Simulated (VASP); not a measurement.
A run of VASP 6.6.1 is set up as follows.

INCAR

```
PREC = Accurate ; ENCUT = 500
EDIFF = 1E-6 ; ISMEAR = -1
SIGMA = 0.1 ; LREAL = False
LASPH = True ; NELM = 120
ALGO = Normal ; ISIF = 2
LWAVE = False ; LCHARG = True
GGA = CA ; LELF = True
LVHAR = True ; NBANDS = 24
GGA_COMPAT = False
```

File KPOINTS:

```
Automatic mesh
0
Gamma
  5 5 5
```

The input POSCAR:

```
Na3Cd
1.0
    0.0000000000      3.8762420000      3.8762420000
    3.8762420000      0.0000000000      3.8762420000
    3.8762420000      3.8762420000      0.0000000000
Na Cd
3 1
Direct
    0.2500000000      0.2500000000      0.2500000000
    0.7500000000      0.7500000000      0.7500000000
    0.5000000000      0.5000000000      0.5000000000
    0.0000000000      0.0000000000      0.0000000000
```

Potentials or basis: VASP PAW LDA potentials, release 64 (Na_pv, Cd).

Run with:

```console
$ cat potpaw_LDA.64/Na_pv/POTCAR potpaw_LDA.64/Cd/POTCAR > POTCAR
$ mpirun -np 1 vasp_std > vasp.out
```

Q: What does it give for the band gap on the k mesh?

A: Zero (an odd number of electrons rules out a gap without spin polarisation).

Q: What does it give for the pressure?

A: -1.3 GPa.

Timing: the LDA single point behind this (4 atoms in its input) took 34 s of wall time on one MPI rank of Intel Xeon 8481C. The host was shared, so the time is rough.
